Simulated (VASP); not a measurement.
# TiO2 (I4_1/amd) in VASP: single point with PBE

Aim: the single point of TiO2 with PBE.

Program: VASP 6.6.1. These are calculated values, not measurements. Logs are shortened: lines on timing, memory, paths and dates and some standing lists are left out, and cuts for length are marked.

## Step 1: The cell of the first run

Symmetry: I4_1/amd, No. 141, tetragonal system. The conventional cell has a = 3.799 Å, b = 3.799 Å, c = 9.703 Å, α = 90.00°, β = 90.00°, γ = 90.00°. Within 2.6 Å of Ti (site symmetry -4m2) lie 6 O at 1.95 to 2.00 Å. O (site symmetry 2mm) has 3 Ti at 1.95 to 2.00 Å and 2 O at 2.47 Å within 2.6 Å.

## Step 2: Single point, PBE

INCAR reads:

```
PREC = Accurate ; ENCUT = 600
EDIFF = 1E-6 ; ISMEAR = 0
SIGMA = 0.02 ; LREAL = False
LASPH = True ; NELM = 120
ALGO = Normal ; ISIF = 2
LWAVE = False ; LCHARG = True
GGA = PE ; LELF = True
LVHAR = True ; NBANDS = 33
GGA_COMPAT = False
```

KPOINTS reads:

```
regular mesh
0
Gamma
  10 10 10
```

POSCAR reads:

```
TiO2
1.0
   -1.8992824601      1.8992824601      4.8512712781
    1.8992824601     -1.8992824601      4.8512712781
    1.8992824601      1.8992824601     -4.8512712781
Ti O
2 4
Direct
    0.0000000000      0.0000000000      0.0000000000
    0.7500000000      0.2500000000      0.5000000000
    0.2064160507      0.2064160507      0.0000000000
    0.9564160507      0.4564160507      0.5000000000
    0.5435839493      0.0435839493      0.5000000000
    0.7935839493      0.7935839493      0.0000000000
```

Potentials or basis: VASP PAW PBE potentials, release 64 (Ti_sv, O).

Run with:

```sh
$ cat potpaw_PBE.64/Ti_sv/POTCAR potpaw_PBE.64/O/POTCAR > POTCAR
$ mpirun -np 1 vasp_std > vasp.out
```

OUTCAR:

```text
PREC = Accurate
   ENCUT = 600
   EDIFF = 1E-6
   ISMEAR = 0
   LREAL = False
   LASPH = True
   NELM = 120
   ISIF = 2
   GGA = PE

 ion  position               nearest neighbor table
   1  0.000  0.000  0.000-   5 1.95   4 1.95   5 1.95   4 1.95   3 2.00   6 2.00
   2  0.750  0.250  0.500-   6 1.95   3 1.95   6 1.95   3 1.95   4 2.00   5 2.00
   3  0.206  0.206  0.000-   2 1.95   2 1.95   1 2.00
   4  0.956  0.456  0.500-   1 1.95   1 1.95   2 2.00
   5  0.544  0.044  0.500-   1 1.95   1 1.95   2 2.00
   6  0.794  0.794  0.000-   2 1.95   2 1.95   1 2.00

  LATTYP: Found a body centered tetragonal cell.
 ALAT       =     3.7985649202
 C/A-ratio  =     2.5542652976

  Lattice vectors:

 A1 = (  -1.8992824601,   1.8992824601,   4.8512712781)
 A2 = (   1.8992824601,  -1.8992824601,   4.8512712781)
 A3 = (   1.8992824601,   1.8992824601,  -4.8512712781)

Analysis of symmetry for initial positions (statically):
=====================================================================
 Subroutine PRICEL returns:
 Original cell was already a primitive cell.

 Routine SETGRP: Setting up the symmetry group for a
 body centered tetragonal supercell.

 Subroutine GETGRP returns: Found 16 space group operations
 (whereof  8 operations were pure point group operations)
 out of a pool of 16 trial point group operations.

The static configuration has the point symmetry D_2d.
 The point group associated with its full space group is D_4h.

Analysis of symmetry for dynamics (positions and initial velocities):
=====================================================================
 Subroutine PRICEL returns:
 Original cell was already a primitive cell.

 Routine SETGRP: Setting up the symmetry group for a
 body centered tetragonal supercell.

 Subroutine GETGRP returns: Found 16 space group operations
 (whereof  8 operations were pure point group operations)
 out of a pool of 16 trial point group operations.

The dynamic configuration has the point symmetry D_2d.
 The point group associated with its full space group is D_4h.

 Subroutine INISYM returns: Found 16 space group operations
 (whereof  8 operations are pure point group operations),
 and found     1 'primitive' translations

----------------------------------------------------------------------------------------

                                     Primitive cell

  volume of cell :      69.9995

  direct lattice vectors                    reciprocal lattice vectors
[... 93 lines left out ...]
   ENCUT  =  600.0 eV  44.10 Ry    6.64 a.u.  11.08 11.08 11.08*2*pi/ulx,y,z
   NELM   =    120;   NELMIN=  2; NELMDL= -5     # of ELM steps
   EDIFF  = 0.1E-05   stopping-criterion for ELM
   LREAL  =      F    real-space projection
   EDIFFG = 0.1E-04   stopping-criterion for IOM
   NSW    =      0    number of steps for IOM
   IBRION =     -1    ionic relax: 0-MD 1-quasi-New 2-CG
   NFREE  =      0    steps in history (QN), initial steepest desc. (CG)
   ISIF   =      2    stress and relaxation
   ISYM   =      2    0-nonsym 1-usesym 2-fastsym
   POTIM  = 0.5000    time-step for ionic-motion
   TEBEG  =    0.0;   TEEND  =   0.0 temperature during run
   PSTRESS=    0.0 pullay stress
   NELECT =      48.0000    total number of electrons
   NUPDOWN=      -1.0000    fix difference up-down
   EMIN   =  10.00;   EMAX   =-10.00  energy-range for DOS
   EFERMI =   0.00;   METHOD = LEGACY
   ISMEAR =     0;   SIGMA  =   0.02  broadening in eV -4-tet -1-fermi 0-gaus
   EFERMI_NEDOS =   21; number of points for ismear=-14 and -15
   IALGO  =     38    algorithm
   IMIX   =      4    mixing-type and parameters
     AMIX     =   0.40;   BMIX     =  1.00
     AMIX_MAG =   1.60;   BMIX_MAG =  1.00
  volume/ion in A,a.u.               =      11.67        78.73
  Fermi-wavevector in a.u.,A,eV,Ry     =   1.443634  2.728072 28.355607  2.084078
  Thomas-Fermi vector in A             =   2.562019
   LORBIT       =      0    0 simple, 1 ext, 2 COOP (PROOUT), +10 PAW based schemes
   GGA     = PE    functional components
   LHFCALC =     F    Hartree Fock is set to
   AEXX    =    0.0000 exact exchange contribution
   IVDW    =     0    specifies the selected vdW correction
   LEPSILON=     F    determine dielectric tensor
   LRPA    =     F    only Hartree local field effects (RPA)
 non-spin polarized calculation
 Gauss-broadening in eV      SIGMA  =   0.02
  energy-cutoff  :      600.00
  volume of cell :       70.00
 maximum number of plane-waves:      2366
 NGX is ok and might be reduce to    48
   NGX = 23   NGY = 23   NGZ = 23

 number of electron      47.9999998 magnetization

 Free energy of the ion-electron system (eV)
  ---------------------------------------------------
  ext. energy  EPLUGINS =         0.00000000
  ---------------------------------------------------
  free energy    TOTEN  =       -53.87335045 eV

  energy without entropy =      -53.87335045  energy(sigma->0) =      -53.87335045

 E-fermi :   3.3651     XC(G=0): -10.5912

 val. band max:        3.1384740327   @ k =  -0.4000   0.4000   0.0000
 cond. band min:       5.2531876945   @ k =   0.0000   0.0000   0.0000
 fundamental gap:      2.1147136618
 Fermi energy:         3.3650635669

 k-point     1 :       0.0000    0.0000    0.0000
  band No.  band energies     occupation
      1     -53.3166      2.00000
      2     -53.2656      2.00000
      3     -29.7454      2.00000
      4     -29.5270      2.00000
      5     -29.5270      2.00000
      6     -29.4657      2.00000
[... 853 lines left out ...]
     32       9.4142      0.00000
     33      10.2912      0.00000

 [... further k-points ...]
[... 5 lines left out ...]
  --------------------------------------------------------------------------------------
  -------------------------------------------------------------------------------------
  Total        0.1879292      0.1879292      0.2143161      0.0000000      0.0000000      0.0000000
  in kB        4.3014040      4.3014040      4.9053583      0.0000000      0.0000000      0.0000000
  external PRESSURE =       4.5027221 kB  Pullay stress =       0.0000000 kB

 VOLUME and BASIS-vectors are now :
 -----------------------------------------------------------------------------
  energy-cutoff  :      600.00
  volume of cell :       70.00
      direct lattice vectors                 reciprocal lattice vectors
    -1.899282460  1.899282460  4.851271278     0.000000000  0.263257315  0.103065768
     1.899282460 -1.899282460  4.851271278     0.263257315  0.000000000  0.103065768
     1.899282460  1.899282460 -4.851271278     0.263257315  0.263257315  0.000000000

 POSITION                                       TOTAL-FORCE (eV/Angst)
 -----------------------------------------------------------------------------------
      0.00000      0.00000      0.00000        -0.000000     -0.000000      0.000000
      0.00000      1.89928      2.42564        -0.000000     -0.000000      0.000000
      0.00000      0.00000      2.00276         0.000000      0.000000      0.019471
      0.00000      1.89928      4.42840        -0.000000     -0.000000      0.019471
      0.00000      1.89928      0.42288        -0.000000     -0.000000     -0.019471
      0.00000      0.00000      7.69978         0.000000      0.000000     -0.019471
 -----------------------------------------------------------------------------------
    total drift:                                0.000000      0.000000     -0.000000

  FREE ENERGIE OF THE ION-ELECTRON SYSTEM (eV)
  ---------------------------------------------------
  free  energy   TOTEN  =       -53.8733504519 eV

  energy  without entropy=      -53.8733504519  energy(sigma->0) =      -53.87335045
```

OSZICAR:

```text
N       E                     dE             d eps       ncg     rms          rms(c)
DAV:   1     0.695770219813E+03    0.69577E+03   -0.26269E+04  6733   0.186E+03
DAV:   2     0.379141707566E+02   -0.65786E+03   -0.61014E+03  7283   0.534E+02
DAV:   3    -0.660159948711E+02   -0.10393E+03   -0.10187E+03  9216   0.198E+02
DAV:   4    -0.711364257346E+02   -0.51204E+01   -0.51089E+01 10327   0.432E+01
DAV:   5    -0.713315552038E+02   -0.19513E+00   -0.19510E+00  8636   0.655E+00    0.314E+01
DAV:   6    -0.541344863539E+02    0.17197E+02   -0.80347E+01  9518   0.882E+01    0.113E+01
DAV:   7    -0.541404631545E+02   -0.59768E-02   -0.15358E+01  9065   0.332E+01    0.918E+00
DAV:   8    -0.539677978240E+02    0.17267E+00   -0.52190E-01  8668   0.617E+00    0.658E+00
DAV:   9    -0.539545054050E+02    0.13292E-01   -0.97785E-01  9287   0.112E+01    0.271E+00
DAV:  10    -0.538876287683E+02    0.66877E-01   -0.49821E-01  9214   0.684E+00    0.102E+00
DAV:  11    -0.538742324971E+02    0.13396E-01   -0.53095E-02  8640   0.163E+00    0.498E-01
DAV:  12    -0.538738126659E+02    0.41983E-03   -0.87547E-03  8132   0.107E+00    0.177E-01
DAV:  13    -0.538733646378E+02    0.44803E-03   -0.12126E-03  9209   0.355E-01    0.363E-02
DAV:  14    -0.538733446130E+02    0.20025E-04   -0.19059E-04  8926   0.151E-01    0.176E-02
DAV:  15    -0.538733499816E+02   -0.53686E-05   -0.52601E-05  8439   0.533E-02    0.678E-03
DAV:  16    -0.538733504519E+02   -0.47031E-06   -0.22706E-06  6792   0.118E-02
   1 F= -.53873350E+02 E0= -.53873350E+02  d E =-.812381E-60
```

stdout:

```text
POSCAR found type information on POSCAR TiO
 POSCAR found :  2 types and       6 ions
 scaLAPACK will be used
 LDA part: xc-table for (Slater+PW92), standard interpolation
 POSCAR, INCAR and KPOINTS ok, starting setup
 FFT: planning ... GRIDC
 FFT: planning ... GRID_SOFT
 FFT: planning ... GRID
 WAVECAR not read
 entering main loop
```

Wall time 14 min (1 thread of Oxide Virtual Turin-like, shared host); peak memory 0.43 GiB.

Results:

```
Free energy            : -53.8734 eV
Pressure               : 0.5 GPa
Largest force          : 0.019 eV/Å
Band gap on the k mesh : 2.11 eV (least direct gap 2.41 eV)
```

Forces in eV/Å, atoms in the order of the input:
```
Ti   0.000  0.000  0.000
Ti   0.000  0.000  0.000
O    0.000  0.000  0.019
O    0.000  0.000  0.019
O    0.000  0.000 -0.019
O    0.000  0.000 -0.019
```
